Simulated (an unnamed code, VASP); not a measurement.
**Two plane-wave programs on GaP**

```
CELL_PARAMETERS angstrom
0.00000 2.82479 2.82479
2.75254 0.07225 2.75254
2.75254 2.75254 0.07225
ATOMIC_POSITIONS crystal
Ga 0.00000 0.00000 0.00000
P 0.75000 0.75000 0.75000
```

Change from the starting cell: strain +0.0525 x Voigt [0, 0, 0, 1, 0, 0], atoms carried along.

Alike in both runs: task single point; functional PBE; k mesh 8 × 8 × 8; occupations gaussian, width 0.05 eV; no spin polarisation.

|  | VASP | unnamed code |
| --- | --- | --- |
| version | VASP 6.6.1 | unnamed code |
| potentials or method | VASP PAW PBE potentials, release 64 (Ga_d, P), cutoff 500 eV | scalar-relativistic, plane waves, PAW |
| valence electrons in the cell | 18 | 18 |

The unnamed code gave:

* gap on the k mesh at the Fermi level (eV): 1.29
* least direct gap on the mesh (eV): 1.43
* pressure (GPa): 0.4
* traceless stress, the component that is largest in VASP (GPa): -4.37
* rms of the force components (eV/Å): 0.205

Task: Which values does VASP return?

Result: gap on the k mesh at the Fermi level (eV): 1.29; least direct gap on the mesh (eV): 1.43; pressure (GPa): 0.3; traceless stress, the component that is largest in VASP (GPa): -4.35; rms of the force components (eV/Å): 0.202.

Atom by atom the forces differ by 0.003 eV/Å (rms over components).

How long it took:

- unnamed code: 7.8 s of wall time on 1 thread of an Intel Xeon Platinum 8259CL (Skylake/Cascade Lake), started by `dft run input.yaml --threads 1 --pin off --max-ram 2560MiB --backend cpu --events-out ev --progress --plain --runs-dir out`.

Each run was timed once on a host shared with other jobs, which can slow it. A time includes anything else that the run computed. The unnamed code was a development build. These times show the scale of the cost.
